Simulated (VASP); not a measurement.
Write the native input for VASP 6.6.1 that does the following.

```yaml
Task: single point
Functional: r2SCAN
Potentials_or_basis: VASP PAW PBE potentials, release 64 (Pa, B)
Cutoff: 520 eV
k_mesh: 12 × 12 × 12
Occupations: gaussian, width 0.05 eV
Spin: collinear spin
Starting_moments: "[0.05, 0.0] μB"
Dipole_correction: no
Further_INCAR_settings: ALGO = Normal; EDIFF = 1e-06; NBANDS = 19
```

Crystal: PaB.

```
Pa B
1.0
     0.00000    2.64198    2.64198
     2.64198    0.00000    2.64198
     2.64198    2.64198    0.00000
Pa B
1 1
Direct
  0.50000 0.50000 0.50000
  0.00000 0.00000 0.00000
```

One way to write it, as run:

POSCAR

```
PaB
1.0
    0.0000000000      2.6419849075      2.6419849075
    2.6419849075      0.0000000000      2.6419849075
    2.6419849075      2.6419849075      0.0000000000
Pa B
1 1
Direct
    0.5000000000      0.5000000000      0.5000000000
    0.0000000000      0.0000000000      0.0000000000
```

INCAR.step1

```
  PREC = Accurate
  ENCUT = 520
  ISMEAR = 0
  SIGMA = 0.05
  LREAL = F
  LASPH = T
  NELM = 150
  ISPIN = 2
  MAGMOM = 0.05 0
  LMAXMIX = 6
  NBANDS = 19
  GGA = PE
  ALGO = Normal
  EDIFF = 1E-4
  LWAVE = T
  LCHARG = F
```

INCAR.step2

```
  PREC = Accurate
  ENCUT = 520
  EDIFF = 1E-6
  ISMEAR = 0
  SIGMA = 0.05
  LREAL = F
  LASPH = T
  NELM = 150
  ALGO = Normal
  ISIF = 2
  LWAVE = F
  LCHARG = F
  ISPIN = 2
  MAGMOM = 0.05 0
  LORBIT = 11
  LMAXMIX = 6
  METAGGA = R2SCAN
  LMIXTAU = T
  NBANDS = 19
  ISTART = 1
```

KPOINTS

```
regular mesh
0
Gamma
  12 12 12
```

Potentials or basis: VASP PAW PBE potentials, release 64 (Pa, B).

Run with:

```bash
$ cat potpaw_PBE.64/Pa/POTCAR potpaw_PBE.64/B/POTCAR > POTCAR
$ cp INCAR.step1 INCAR
$ mpirun -np 1 vasp_std > vasp.out
$ cp INCAR.step2 INCAR
$ mpirun -np 1 vasp_std > vasp.out
```

It gave:

| Item | Value |
| --- | --- |
| Pressure | -2.5 GPa |
| Band gap on the k mesh | zero (filled and empty bands overlap) |
| Net moment | 0.00 μB per cell |
| Valence electrons inside the program's atomic spheres | Pa 10.55; B 1.81 |

Caveat: the PAW data sets were made with another functional, which shifts forces and pressure a little; spin-orbit coupling is left out, which moves the levels of the heavy elements.

It took 2.7 min on 1 thread of Intel(R) Xeon(R) 6975P-C (Granite Rapids), with other jobs on the host, peak memory 0.25 GiB.
